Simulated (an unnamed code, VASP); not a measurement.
One calculation of NiO, two programs

POSCAR

```
NiO
1.0
    0.0000000000      2.0859016414      2.0859016414
    2.0859016414      0.0000000000      2.0859016414
    2.0859016414      2.0859016414      0.0000000000
Ni O
1 1
Direct
    0.0000000000      0.0000000000      0.0000000000
    0.5000000000      0.5000000000      0.5000000000
```

INCAR.step1

```
SYSTEM = NiO
ALGO = Normal
EDIFF = 1E-5
ENCUT = 520
GGA = PE
ISIF = 2
ISMEAR = -1
ISPIN = 2
KPAR = 4
LASPH = .True.
LCHARG = .False.
LMAXMIX = 4
LORBIT = 11
LREAL = .False.
LWAVE = .True.
MAGMOM = 1 0
NBANDS = 19
NELM = 150
PREC = Accurate
SIGMA = 0.05
```

INCAR.step2

```
SYSTEM = NiO
ALGO = Normal
EDIFF = 1E-7
ENCUT = 520
GGA = PE
HFSCREEN = 0.2079
ISIF = 2
ISMEAR = -1
ISPIN = 2
ISTART = 1
KPAR = 4
LASPH = .True.
LCHARG = .False.
LHFCALC = .True.
LMAXMIX = 4
LORBIT = 11
LREAL = .False.
LWAVE = .False.
MAGMOM = 1 0
NBANDS = 19
NELM = 150
PREC = Accurate
PRECFOCK = Normal
SIGMA = 0.05
```

KPOINTS

```
k-points
0
Gamma
  8 8 8
  0 0 0
```

File input:

```
crystal:
  lattice:
    - [0.0, 2.0859016414, 2.0859016414]
    - [2.0859016414, 0.0, 2.0859016414]
    - [2.0859016414, 2.0859016414, 0.0]
  atoms:
    - { symbol: Ni, position: [0.0, 0.0, 0.0], spin: 1.0 }
    - { symbol: O, position: [0.5, 0.5, 0.5] }
hamiltonian:
  xc: hse06
  pseudopotentials: { kind: paw }
magnetization:
  spin_polarized: true
kpoints:
  mp_grid: { grid: [8, 8, 8] }
  band_path:
    path:
      - [[0.0, 0.0, 0.0], [0.5, 0.0, 0.5], [0.5, 0.25, 0.75], [0.375, 0.375, 0.75], [0.0, 0.0, 0.0], [0.5, 0.5, 0.5], [0.625, 0.25, 0.625], [0.5, 0.25, 0.75], [0.5, 0.5, 0.5], [0.375, 0.375, 0.75]]
      - [[0.625, 0.25, 0.625], [0.5, 0.0, 0.5]]
    npoints: 4
scf:
  occupations: { method: fermi_dirac, width: 0.05 }
  n_extra_bands: 6
output:
  forces: true
  stress: true
  eigenvalues: true
  fatbands: false
```

Alike in both runs: functional HSE06; k mesh 8 × 8 × 8; occupations fermi-dirac, width 0.05 eV; collinear spin.

|  | VASP | unnamed code |
| --- | --- | --- |
| version | VASP 6.6.1 | unnamed code |
| potentials or method | VASP PAW PBE potentials, release 64 (Ni, O) | unnamed-code PAW |
| plane-wave cutoff (eV) | 520 | 420 |
| valence electrons in the cell | 16 | 24 |
| task | single point | band structure |

|  | VASP | unnamed code | unnamed code less VASP |
| --- | --- | --- | --- |
| gap on the k mesh at the Fermi level (eV) | 2.96 | 3.03 | +0.065 |
| least direct gap on the mesh (eV) | 4.08 | 4.15 | +0.066 |
| pressure (GPa) | 3.7 | 3.4 | -0.32 |
| net moment per atom (μB) | 1.00 | 1.00 | +0.001 |
| size of the moment on the site where the two differ most (μB) | 1.74 | 1.73 | -0.015 |

Site moments also hang on the region over which each program counts them. VASP's potentials hold 16 valence electrons a cell and the unnamed code's 24, so a difference there can come from the potentials and not from the codes.

Noted on the unnamed code's run: the magnetic or orbital state may not be the lowest.

Run times:

- unnamed code: 91 s of wall time on 1 NVIDIA H100 GPU, with 2 threads of an AMD EPYC 7R13 (Zen 3).

Each run was timed once on a host shared with other jobs, which can slow it. A time includes anything else that the run computed. The unnamed code was a development build. These times show the scale of the cost.
